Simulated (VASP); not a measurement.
# Al32O (a cell with a defect) in VASP: further runs

Runs on Al32O (a cell with a defect). Level: PBEsol. Tasks: single point.

All numbers are computed with VASP 6.6.1; they aren't measurements. Logs are shortened: lines on timing, memory, paths and dates and some standing lists are left out, and cuts for length are marked.

### 1 The cell of the first run

The cell holds a defect, 33 atoms: a = 8.100 Å, b = 8.100 Å, c = 8.100 Å, α = 90.00°, β = 90.00°, γ = 90.00°.

### 2 Single point, PBEsol

INCAR reads:

```
SYSTEM = Al32O
PREC = Accurate ; ENCUT = 520
EDIFF = 1E-6 ; ISMEAR = -1
SIGMA = 0.15 ; LREAL = Auto
LASPH = .TRUE. ; NELM = 80
ALGO = Normal ; ISIF = 2
LWAVE = .FALSE. ; LCHARG = .FALSE.
GGA = PS ; NBANDS = 73
```

KPOINTS reads:

```
Automatic mesh
0
G
  2 2 2
  0 0 0
```

POSCAR reads:

```
Al32O
1.0
    8.1000000000      0.0000000000      0.0000000000
    0.0000000000      8.1000000000      0.0000000000
    0.0000000000      0.0000000000      8.1000000000
Al O
32 1
Direct
    0.4992223457     -0.0008682716      0.0004887654
    0.7500733333      0.2402833333     -0.0019629630
    0.7524311111     -0.0005530864      0.2492120988
    0.0026772840      0.0020332099      0.0001228395
    0.2544922222      0.2582582716      0.0044417284
    0.5172309877      0.5016480247      0.0064503704
    0.7474832099      0.7614032099     -0.0020404938
    0.2504634568     -0.0008781481      0.2492528395
    0.5010781481      0.2476967901      0.2510985185
    0.7453037037      0.4989150617      0.2593779012
    0.4991792593     -0.0005490123      0.5024750617
    0.7441598765      0.2463322222      0.4941979012
    0.7383904938     -0.0030271605      0.7478006173
   -0.0356883951      0.5052288889      0.0062956790
    0.2545649383      0.7474939506      0.0045448148
    0.0012375309      0.2520460494      0.2520964198
    0.2564700000      0.5016627160      0.2673924691
    0.5021854321      0.7531037037      0.2522028395
   -0.0022398765     -0.0030225926      0.4884364198
    0.2480029630      0.2402402469      0.5001411111
    0.5094090123      0.4989056790      0.4953493827
    0.7471143210      0.7520993827      0.4971509877
    0.2501041975      0.0020508642      0.7527122222
    0.5019928395      0.2520887654      0.7513032099
    0.7494828395      0.4993129630      0.7435529630
    0.0021041975      0.7473104938      0.2490395062
   -0.0065219753      0.4993003704      0.4995434568
    0.2479313580      0.7614749383      0.4975086420
   -0.0138103704      0.2333541975      0.7361940741
    0.2562611111      0.5052141975      0.7142822222
    0.4989874074      0.7472869136      0.7521555556
   -0.0083925926      0.7648632099      0.7416218519
    0.1599470370      0.4507469136      0.9098738272
```

Potentials or basis: VASP PAW PBE potentials, release 64 (Al, O).

Command:

```sh
cat potpaw_PBE.64/Al/POTCAR potpaw_PBE.64/O/POTCAR > POTCAR
mpirun -np 1 vasp_std > vasp.out
```

OUTCAR:

```text
SYSTEM = Al32O
   PREC = Accurate
   ENCUT = 520
   EDIFF = 1E-6
   ISMEAR = -1
   LREAL = Auto
   LASPH = .TRUE.
   NELM = 80
   ISIF = 2
   GGA = PS

 ion  position               nearest neighbor table
   1  0.499  0.999  0.000-   7 2.78  13 2.82   2 2.82  15 2.84  23 2.85   8 2.85  18 2.85   9 2.86
                            31 2.86   3 2.87  24 2.88   5 2.89
   2  0.750  0.240  0.998-  14 2.76   4 2.81   1 2.82   3 2.82  13 2.83  24 2.84   6 2.84  29 2.86
                             9 2.88  16 2.90  25 2.94  10 2.98
   3  0.752  0.999  0.249-  19 2.78   7 2.80  12 2.82   2 2.82  22 2.84  18 2.84   4 2.86   9 2.86
                            16 2.87  26 2.87   1 2.87  11 2.90
   4  0.003  0.002  0.000-   2 2.81  23 2.83   7 2.84  32 2.84  29 2.85   8 2.85   3 2.86  16 2.88
                            26 2.88  15 2.90   5 2.91  13 2.96
   5  0.254  0.258  0.004-  33 1.90   9 2.83  24 2.87  16 2.87   1 2.89   8 2.89   6 2.90  17 2.90
                            23 2.91   4 2.91  29 3.08  30 3.09  14 3.09
   6  0.517  0.502  0.006-  10 2.76   7 2.81   2 2.84  25 2.84  18 2.85   9 2.86  31 2.87  24 2.89
                             5 2.90  15 2.91  17 2.99  30 3.17
   7  0.747  0.761  0.998-  14 2.72   1 2.78  13 2.78   3 2.80   6 2.81  31 2.83   4 2.84  18 2.86
                            32 2.87  26 2.90  25 2.96  10 3.00
   8  0.250  0.999  0.249-  28 2.78  19 2.82  20 2.82  15 2.84   4 2.85   1 2.85  18 2.85   9 2.86
                            26 2.86  11 2.87  16 2.88   5 2.89
   9  0.501  0.248  0.251-  12 2.78   5 2.83  10 2.84  21 2.84   1 2.86  17 2.86   8 2.86   6 2.86
[... 32 lines left out ...]
                            29 2.88  32 2.91   2 2.94   7 2.96
  26  0.002  0.747  0.249-  14 2.79  19 2.80  28 2.83  15 2.85  27 2.86   8 2.86  17 2.87   3 2.87
                            22 2.88   4 2.88  10 2.90   7 2.90
  27  0.993  0.499  0.500-  30 2.75  25 2.80  10 2.80  16 2.83  17 2.84  26 2.86  22 2.86  12 2.88
                            29 2.88  32 2.91  20 2.94  28 2.96
  28  0.248  0.761  0.498-  30 2.72   8 2.78  19 2.78  11 2.80  17 2.81  26 2.83  23 2.84  18 2.86
                            32 2.87  31 2.90  27 2.96  21 3.00
  29  0.986  0.233  0.736-  33 2.66  12 2.77  19 2.78  13 2.78  23 2.85   4 2.85  20 2.86   2 2.86
                            27 2.88  25 2.88   5 3.08  30 3.11  14 3.11
  30  0.256  0.505  0.714-  33 1.82  21 2.71  28 2.72  27 2.75  20 2.76  31 2.79  24 2.87  32 3.01
                            15 3.06   5 3.09  29 3.11   6 3.17  14 3.34
  31  0.499  0.747  0.752-  30 2.79  13 2.80   7 2.83  15 2.85  25 2.86   1 2.86   6 2.87  11 2.87
                            22 2.88  23 2.88  21 2.90  28 2.90
  32  0.992  0.765  0.742-  19 2.78  13 2.78  22 2.80   4 2.84  23 2.84  28 2.87   7 2.87  27 2.91
                            25 2.91  30 3.01  14 3.01  15 3.02
  33  0.160  0.451  0.910-  30 1.82  14 1.82   5 1.90  15 2.64  29 2.66

  LATTYP: Found a simple cubic cell.
 ALAT       =     8.1000000000

  Lattice vectors:

 A1 = (   8.1000000000,   0.0000000000,   0.0000000000)
 A2 = (   0.0000000000,   8.1000000000,   0.0000000000)
 A3 = (   0.0000000000,   0.0000000000,   8.1000000000)

Analysis of symmetry for initial positions (statically):
=====================================================================
 Subroutine PRICEL returns:
 Original cell was already a primitive cell.

 Routine SETGRP: Setting up the symmetry group for a
 simple cubic supercell.

 Subroutine GETGRP returns: Found  1 space group operations
 (whereof  1 operations were pure point group operations)
 out of a pool of 48 trial point group operations.

The static configuration has the point symmetry C_1 .

Analysis of symmetry for dynamics (positions and initial velocities):
=====================================================================
 Subroutine PRICEL returns:
 Original cell was already a primitive cell.

 Routine SETGRP: Setting up the symmetry group for a
 simple cubic supercell.

 Subroutine GETGRP returns: Found  1 space group operations
 (whereof  1 operations were pure point group operations)
 out of a pool of 48 trial point group operations.

The dynamic configuration has the point symmetry C_1 .

 Subroutine INISYM returns: Found  1 space group operations
 (whereof  1 operations are pure point group operations),
 and found     1 'primitive' translations

----------------------------------------------------------------------------------------

                                     Primitive cell

  volume of cell :     531.4410

  direct lattice vectors                    reciprocal lattice vectors
     8.100000000  0.000000000  0.000000000     0.123456790  0.000000000  0.000000000
[... 86 lines left out ...]

  Cartesian coordinates                     Fractional coordinates (reciprocal lattice)
     0.061728395  0.000000000  0.000000000     0.500000000  0.000000000  0.000000000
[... 30 lines left out ...]
   NGX,Y,Z   is equivalent  to a cutoff of  12.31, 12.31, 12.31 a.u.
   NGXF,Y,Z  is equivalent  to a cutoff of  24.63, 24.63, 24.63 a.u.
 SYSTEM =  Al32O
   PREC   = accura    normal or accurate (medium, high low for compatibility)
   ISTART =      0    job   : 0-new  1-cont  2-samecut
   ICHARG =      2    charge: 1-file 2-atom 10-const
   ISPIN  =      1    spin polarized calculation?
   LNONCOLLINEAR =      F non collinear calculations
   LSORBIT =      F    spin-orbit coupling
   LASPH  =      T    aspherical Exc in radial PAW
   ENCUT  =  520.0 eV  38.22 Ry    6.18 a.u.  15.06 15.06 15.06*2*pi/ulx,y,z
   NELM   =     80;   NELMIN=  2; NELMDL= -5     # of ELM steps
   EDIFF  = 0.1E-05   stopping-criterion for ELM
   LREAL  =      T    real-space projection
   EDIFFG = 0.1E-04   stopping-criterion for IOM
   NSW    =      0    number of steps for IOM
   IBRION =     -1    ionic relax: 0-MD 1-quasi-New 2-CG
   NFREE  =      0    steps in history (QN), initial steepest desc. (CG)
   ISIF   =      2    stress and relaxation
   ISYM   =      2    0-nonsym 1-usesym 2-fastsym
   POTIM  = 0.5000    time-step for ionic-motion
   TEBEG  =    0.0;   TEEND  =   0.0 temperature during run
   PSTRESS=    0.0 pullay stress
   NELECT =     102.0000    total number of electrons
   NUPDOWN=      -1.0000    fix difference up-down
   EMIN   =  10.00;   EMAX   =-10.00  energy-range for DOS
   EFERMI =   0.00;   METHOD = LEGACY
   ISMEAR =    -1;   SIGMA  =   0.15  broadening in eV -4-tet -1-fermi 0-gaus
   EFERMI_NEDOS =   21; number of points for ismear=-14 and -15
   IALGO  =     38    algorithm
   IMIX   =      4    mixing-type and parameters
     AMIX     =   0.40;   BMIX     =  1.00
     AMIX_MAG =   1.60;   BMIX_MAG =  1.00
  volume/ion in A,a.u.               =      16.10       108.68
  Fermi-wavevector in a.u.,A,eV,Ry     =   0.944329  1.784523 12.133087  0.891757
  Thomas-Fermi vector in A             =   2.072123
   LORBIT       =      0    0 simple, 1 ext, 2 COOP (PROOUT), +10 PAW based schemes
   GGA     = PS    functional components
   LHFCALC =     F    Hartree Fock is set to
   AEXX    =    0.0000 exact exchange contribution
   IVDW    =     0    specifies the selected vdW correction
   LEPSILON=     F    determine dielectric tensor
   LRPA    =     F    only Hartree local field effects (RPA)
 non-spin polarized calculation
  energy-cutoff  :      520.00
  volume of cell :      531.44
 maximum number of plane-waves:     14400
   NGX = 31   NGY = 31   NGZ = 31

 number of electron     101.9999995 magnetization

 Free energy of the ion-electron system (eV)
  ---------------------------------------------------
  ext. energy  EPLUGINS =         0.00000000
  ---------------------------------------------------
  free energy    TOTEN  =      -139.45741669 eV

  energy without entropy =     -138.47483825  energy(sigma->0) =     -138.96612747

 E-fermi :   7.7427     XC(G=0): -10.2996

 val. band max:        7.7140927833   @ k =   0.0000   0.0000   0.5000
 cond. band min:       7.8011422266   @ k =   0.5000   0.5000   0.0000
 fundamental gap:      0.0870494433
 Fermi energy:         7.7426782061

 k-point     1 :       0.0000    0.0000    0.0000
  band No.  band energies     occupation
      1     -12.8468      2.00000
      2      -3.0330      2.00000
      3      -1.2628      2.00000
      4      -1.1117      2.00000
      5      -1.0145      2.00000
      6      -0.9504      2.00000
[... 517 lines left out ...]
     62      11.2492      0.00000
     63      11.2975      0.00000
 [bands above 63 left out]

------------------------ aborting loop because EDIFF is reached ----------------------------------------

  FORCE on cell =-STRESS in cart. coord.  units (eV):
  Direction    XX          YY          ZZ          XY          YZ          ZX
  --------------------------------------------------------------------------------------
  -------------------------------------------------------------------------------------
  Total       -0.2747351     -2.3045177     -0.2671535      0.3502411      0.3480575      1.1290466
  in kB       -0.8282656     -6.9476121     -0.8054089      1.0558995      1.0493165      3.4038264
  external PRESSURE =      -2.8604289 kB  Pullay stress =       0.0000000 kB

 VOLUME and BASIS-vectors are now :
 -----------------------------------------------------------------------------
  energy-cutoff  :      520.00
  volume of cell :      531.44
      direct lattice vectors                 reciprocal lattice vectors
     8.100000000  0.000000000  0.000000000     0.123456790  0.000000000  0.000000000
     0.000000000  8.100000000  0.000000000     0.000000000  0.123456790  0.000000000
     0.000000000  0.000000000  8.100000000     0.000000000  0.000000000  0.123456790

 POSITION                                       TOTAL-FORCE (eV/Angst)
 -----------------------------------------------------------------------------------
      4.04370      8.09297      0.00396         0.018148      0.000184      0.002469
      6.07559      1.94629      8.08410         0.014479      0.052850      0.003263
      6.09469      8.09552      2.01862        -0.006535      0.008900     -0.001510
      0.02169      0.01647      0.00099        -0.011260      0.056816     -0.004149
      2.06139      2.09189      0.03598         0.036063     -0.107598      0.039582
      4.18957      4.06335      0.05225        -0.061074      0.047491     -0.008360
[... 25 lines left out ...]
      8.03202      6.19539      6.00714         0.062528     -0.012198      0.062804
      1.29557      3.65105      7.36998        -0.177329     -0.771853     -0.164579
 -----------------------------------------------------------------------------------
    total drift:                                0.016511      0.008417      0.017147

  FREE ENERGIE OF THE ION-ELECTRON SYSTEM (eV)
  ---------------------------------------------------
  free  energy   TOTEN  =      -139.4574166888 eV

  energy  without entropy=     -138.4748382500  energy(sigma->0) =     -138.96612747
```

It took 4.4 min on 1 thread of Intel Xeon 6975P-C (Granite Rapids), shared host; peak memory 0.57 GiB.

Results:

| Property | Result |
| --- | --- |
| Free energy | -139.4574 eV |
| Pressure | -0.3 GPa |
| Largest force | 0.809 eV/Å |
| Band gap on the k mesh | zero (bands 51 and 52 overlap by 0.87 eV) |

Forces in eV/Å, atoms in the order of the input:
```
Al   0.018  0.000  0.002
Al   0.014  0.053  0.003
Al  -0.007  0.009 -0.002
Al  -0.011  0.057 -0.004
Al   0.036 -0.108  0.040
Al  -0.061  0.047 -0.008
Al  -0.031  0.011  0.001
Al   0.002  0.001  0.017
Al   0.007  0.015  0.008
Al  -0.005  0.003 -0.011
Al  -0.001  0.009 -0.007
Al  -0.023  0.007 -0.022
Al   0.011 -0.028 -0.004
Al   0.066  0.105  0.034
Al   0.033  0.225  0.035
Al  -0.010  0.006  0.037
Al  -0.011  0.047 -0.065
Al   0.024  0.032  0.024
Al  -0.004 -0.029  0.011
Al   0.004  0.054  0.012
Al  -0.012  0.003 -0.004
Al   0.022  0.007  0.021
Al  -0.004  0.055 -0.011
Al   0.040  0.005 -0.012
Al  -0.005  0.005  0.015
Al   0.002  0.019 -0.013
Al   0.015  0.006 -0.006
Al   0.002  0.009 -0.030
Al  -0.019  0.032 -0.018
Al   0.036  0.108  0.058
Al  -0.012  0.021  0.001
Al   0.063 -0.012  0.063
O   -0.177 -0.772 -0.165
```

Stress tensor (GPa, compression positive):
```
-0.08  0.11  0.34
 0.11 -0.69  0.10
 0.34  0.10 -0.08
```

Levels at points of the mesh, in eV from the Fermi level:
| k point | band 47 | band 48 | band 49 | band 50 | band 51 | band 52 | band 53 | band 54 | band 55 | band 56 |
| --- | --- | --- | --- | --- | --- | --- | --- | --- | --- | --- |
| (0.00, 0.00, 0.00) | -0.37 | -0.11 | 0.22 | 0.23 | 0.39 | 0.39 | 0.46 | 0.59 | 1.02 | 1.25 |
| (0.50, 0.00, 0.00) | -0.59 | -0.27 | -0.22 | -0.17 | -0.13 | -0.06 | -0.03 | 0.06 | 0.47 | 1.09 |
| (0.00, 0.50, 0.00) | -0.59 | -0.43 | -0.20 | -0.16 | -0.14 | -0.10 | 0.15 | 0.15 | 0.26 | 1.20 |
| (0.00, 0.00, 0.50) | -0.59 | -0.27 | -0.22 | -0.17 | -0.13 | -0.06 | -0.03 | 0.06 | 0.47 | 1.09 |
| (0.50, 0.50, 0.00) | -0.65 | -0.31 | -0.23 | -0.12 | 0.06 | 0.56 | 0.97 | 1.01 | 1.04 | 1.09 |
| (0.00, 0.50, 0.50) | -0.65 | -0.31 | -0.23 | -0.12 | 0.06 | 0.56 | 0.97 | 1.01 | 1.04 | 1.09 |
| (0.50, 0.00, 0.50) | -0.75 | -0.34 | -0.23 | -0.07 | -0.03 | 0.57 | 0.99 | 1.01 | 1.03 | 1.05 |
| (0.50, 0.50, 0.50) | -0.56 | -0.56 | -0.55 | -0.53 | -0.51 | -0.49 | -0.47 | -0.44 | -0.41 | -0.40 |

Caveat: the k points lie up to 0.39 Å⁻¹ apart, too coarse for converged energies and pressures of a metal; the PAW data sets were made with another functional, which shifts forces and pressure a little.

### 3 Single point, PBEsol

INCAR reads:

```
SYSTEM = Al32O
ALGO = Normal
EDIFF = 1E-6
ENCUT = 520
GGA = PS
ISIF = 2
ISMEAR = -1
LASPH = .TRUE.
LCHARG = .FALSE.
LREAL = Auto
LWAVE = .FALSE.
NBANDS = 73
NELM = 60
PREC = Accurate
SIGMA = 0.15
```

KPOINTS reads:

```
k-points
0
G
  2 2 2
  0 0 0
```

POSCAR reads:

```
Al32O
1.0
    8.1000000000      0.0000000000      0.0000000000
    0.0000000000      8.1000000000      0.0000000000
    0.0000000000      0.0000000000      8.1000000000
Al O
32 1
Direct
    0.5009487654     -0.0024776543     -0.0000218519
    0.7494245679      0.2428330864     -0.0011740741
    0.7512955556     -0.0014003704      0.2493346914
    0.0017746914      0.0014449383      0.0001367901
    0.2587529630      0.2505188889      0.0087656790
    0.5121992593      0.5017440741      0.0049876543
    0.7458086420      0.7599287654     -0.0019902469
    0.2499318519     -0.0024796296      0.2509927160
    0.5027422222      0.2474269136      0.2527897531
    0.7449698765      0.4978956790      0.2579588889
    0.4992813580     -0.0013928395      0.5013600000
    0.7447417284      0.2460758025      0.4948095062
    0.7406188889     -0.0040645679      0.7477982716
   -0.0275345679      0.5095418519      0.0086100000
    0.2538012346      0.7519924691      0.0038156790
    0.0005381481      0.2508660494      0.2533302469
    0.2549739506      0.5017620988      0.2623506173
    0.5024562963      0.7525916049      0.2524903704
   -0.0022666667     -0.0040635802      0.4906867901
    0.2487709877      0.2428109877      0.4995017284
    0.5079580247      0.4978820988      0.4950348148
    0.7477300000      0.7509788889      0.4977865432
    0.2501016049      0.0014587654      0.7518295062
    0.5032258025      0.2508982716      0.7506176543
    0.7484207407      0.4994097531      0.7451385185
    0.0016334568      0.7491427160      0.2502948148
   -0.0049445679      0.4993980247      0.4984969136
    0.2479553086      0.7599912346      0.4958514815
   -0.0079956790      0.2411201235      0.7420269136
    0.2585337037      0.5095372840      0.7224493827
    0.5002285185      0.7491251852      0.7517088889
   -0.0051745679      0.7613544444      0.7448592593
    0.1396595062      0.4090922222      0.8896134568
```

Potentials or basis: VASP PAW PBE potentials, release 64 (Al, O).

Command:

```sh
cat potpaw_PBE.64/Al/POTCAR potpaw_PBE.64/O/POTCAR > POTCAR
mpirun -np 1 vasp_std > vasp.out
```

Run time: 4.2 min. Hardware: 1 thread of Intel Xeon 6975P-C (Granite Rapids), shared host; peak memory 0.56 GiB.

Results (log left out):

```
Free energy            : -139.9361 eV
Pressure               : -0.6 GPa
Largest force          : 1.048 eV/Å
Band gap on the k mesh : zero (bands 51 and 52 overlap by 0.86 eV)
```

Forces on the atoms (eV/Å):
```
Al   0.034 -0.012 -0.009
Al  -0.011  0.081  0.015
Al  -0.021  0.003  0.000
Al  -0.015  0.020  0.001
Al   0.093 -0.149  0.095
Al  -0.104  0.025 -0.031
Al  -0.036 -0.003  0.004
Al  -0.009 -0.011  0.033
Al   0.034  0.016  0.034
Al  -0.005  0.010 -0.031
Al   0.000  0.004 -0.021
Al   0.015  0.022  0.015
Al   0.048  0.007  0.001
Al   0.157  0.124  0.057
Al  -0.018  0.116 -0.016
Al  -0.013  0.002  0.027
Al  -0.034  0.024 -0.106
Al   0.006  0.016  0.006
Al   0.002  0.006  0.049
Al   0.015  0.081 -0.013
Al  -0.033  0.010 -0.006
Al   0.009  0.005  0.009
Al   0.001  0.019 -0.016
Al   0.029  0.002 -0.015
Al  -0.025  0.029  0.033
Al  -0.006  0.059  0.026
Al   0.033  0.030 -0.027
Al   0.005 -0.005 -0.035
Al   0.125  0.183  0.127
Al   0.060  0.128  0.152
Al   0.026  0.060 -0.007
Al   0.068 -0.045  0.068
O   -0.432 -0.857 -0.421
```

Stress tensor (GPa, compression positive):
```
-0.49 -0.06  0.10
-0.06 -0.71 -0.06
 0.10 -0.06 -0.49
```

Levels at points of the mesh, in eV from the Fermi level:
```csv
k point,band 48,band 49,band 50,band 51,band 52,band 53,band 54,band 55
"(0.00, 0.00, 0.00)",-0.34,0.25,0.25,0.35,0.48,0.53,0.61,0.83
"(0.50, 0.00, 0.00)",-0.41,-0.22,-0.16,-0.13,-0.09,0.01,0.15,0.29
"(0.00, 0.50, 0.00)",-0.49,-0.21,-0.15,-0.13,-0.10,0.09,0.18,0.20
"(0.00, 0.00, 0.50)",-0.41,-0.22,-0.16,-0.13,-0.09,0.02,0.15,0.29
"(0.50, 0.50, 0.00)",-0.32,-0.19,-0.16,0.10,0.61,0.98,0.99,1.01
"(0.00, 0.50, 0.50)",-0.32,-0.19,-0.16,0.10,0.61,0.98,0.99,1.01
"(0.50, 0.00, 0.50)",-0.35,-0.20,-0.12,0.08,0.62,0.97,1.01,1.02
"(0.50, 0.50, 0.50)",-0.56,-0.55,-0.53,-0.52,-0.51,-0.49,-0.45,-0.45
```

Caveat: the k points lie up to 0.39 Å⁻¹ apart, too coarse for converged energies and pressures of a metal; the PAW data sets were made with another functional, which shifts forces and pressure a little.

The gap in the log of VASP goes by the Fermi energy; the results here count the filled bands.